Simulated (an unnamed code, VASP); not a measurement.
Re in VASP and in the unnamed code

```
CELL_PARAMETERS angstrom
1.35567 0.78270 6.56186
-1.35567 0.78270 6.56186
0.00000 -1.56540 6.56186
ATOMIC_POSITIONS crystal
Re 0.00000 0.00000 0.00000
Re 0.22217 0.22217 0.22217
Re 0.77783 0.77783 0.77783
```

Change from the starting cell: volume scaled by 0.94, crystal datasets.

Alike in both runs: task electric field gradients; functional PBEsol; k mesh 15 × 15 × 15; occupations fermi-dirac, width 0.05 eV; no spin polarisation.

|  | VASP | unnamed code |
| --- | --- | --- |
| version | VASP 6.6.1 | unnamed code |
| potentials or method | VASP PAW PBE potentials, release 64 (Re), cutoff 520 eV | all-electron PAW with datasets made for the crystal, scalar-relativistic |

The unnamed code gave:

- pressure (GPa): 19.3
- traceless stress, the component that is largest in VASP (GPa): -0.69
- rms of the force components (eV/Å): 0.026
- size of Vzz on the site where it differs most (V/Å²): 18.1

Q: What did VASP give for the same quantities?

A: Pressure (GPa): 19.8; traceless stress, the component that is largest in VASP (GPa): -0.73; rms of the force components (eV/Å): 0.025; size of Vzz on the site where it differs most (V/Å²): 35.4.

VASP's potentials were made for PBE, not for PBEsol. Atom by atom the forces differ by 0.001 eV/Å (rms over components). The unnamed code ran all-electron here, and VASP with PAW potentials.

Spin-orbit coupling is off throughout.

How long it took:

- unnamed code: 296 s of wall time on 1 thread of an Arm Neoverse V1, started by `dft run input.yaml --threads 1 --pin off --max-ram 6144MiB --backend cpu --events-out ev --progress --plain --runs-dir out`.

Each time is that of a single run on a shared host, so it is rough. A time includes anything else that the run computed. The unnamed code was a development build.
